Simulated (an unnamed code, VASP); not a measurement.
**TaN: VASP beside the unnamed code**

INCAR

```
SYSTEM = TaN
PREC = Accurate ; ENCUT = 520
EDIFF = 1E-7 ; ISMEAR = 0
SIGMA = 0.15 ; LREAL = .False.
LASPH = .True. ; NELM = 60
ALGO = Normal ; ISIF = 2
LWAVE = .False. ; LCHARG = .True.
GGA = PE ; LELF = .True.
LVHAR = .True. ; NBANDS = 24
```

KPOINTS

```
Automatic mesh
0
Gamma
  15 15 8
  0 0 0
```

POSCAR

```
TaN
1.0
    2.9168996769      0.0000000000      0.0000000000
   -1.4584498385      2.5261092205      0.0000000000
    0.0000000000      0.0000000000      5.9142266377
Ta N
2 2
Direct
   -0.0540762605     -0.0395865702      0.0000000000
    0.0540762605      0.0395865702      0.5000000000
    0.3333333333      0.6666666667      0.2500000000
    0.6666666667      0.3333333333      0.7500000000
```

Input for the unnamed code:

```yaml
crystal:
  lattice:
    - [2.9168996769, 0.0, 0.0]
    - [-1.4584498385, 2.5261092205, 0.0]
    - [0.0, 0.0, 5.9142266377]
  atoms:
    - { symbol: Ta, position: [-0.0540762605, -0.0395865702, 0.0] }
    - { symbol: Ta, position: [0.0540762605, 0.0395865702, 0.5] }
    - { symbol: "N", position: [0.3333333333, 0.6666666667, 0.25] }
    - { symbol: "N", position: [0.6666666667, 0.3333333333, 0.75] }
basis:
  ecutwfc: 520.0
kpoints:
  mp_grid: { grid: [15, 15, 8] }
hamiltonian:
  xc: pbe
  pseudopotentials: { kind: paw, paw: { folder: soft_1 } }
scf:
  occupations: { method: gaussian, width: 0.15 }
output:
  forces: true
  stress: true
  eigenvalues: true
```

Change from the starting cell: mode 4 frozen in at -0.100 Å and mode 5 at -0.100 Å (largest displacements).

Alike in both runs: task single point; functional PBE; k mesh 15 × 15 × 8; occupations gaussian, width 0.15 eV; no spin polarisation.

|  | VASP | unnamed code |
| --- | --- | --- |
| version | VASP 6.6.1 | unnamed code |
| potentials or method | VASP PAW PBE potentials, release 64 (Ta_pv, N) | scalar-relativistic, plane waves, PAW |
| plane-wave cutoff (eV) | 520 | 520 |
| valence electrons in the cell | 32 | 36 |

|  | VASP | unnamed code | unnamed code less VASP |
| --- | --- | --- | --- |
| gap on the k mesh at the Fermi level (eV) | none | none | - |
| pressure (GPa) | 3.8 | 3.0 | -0.80 |
| traceless stress, the component that is largest in VASP (GPa) | 1.78 | 1.68 | -0.102 |
| rms of the force components (eV/Å) | 0.742 | 0.738 | -0.0040 |

Atom by atom the forces differ by 0.004 eV/Å (rms over components). A gap of «none» marks a metal or a gap that the smearing closes. With one functional, cell and mesh, what is left measures potentials, basis and numerics. VASP's potentials hold 32 valence electrons a cell and the unnamed code's 36, so a difference there can come from the potentials and not from the codes.

Neither program's run includes spin-orbit coupling.

Time and hardware:

- unnamed code: 53 s of wall time on 2 threads of an Arm Neoverse N1, started by `dft run input.yaml --threads 2 --pin off --max-ram 4096MiB --backend cpu --events-out ev --progress --plain --runs-dir out`.

Each run was timed once on a host shared with other jobs, which can slow it. A time includes anything else that the run computed. The unnamed code was a development build. These times show the scale of the cost.
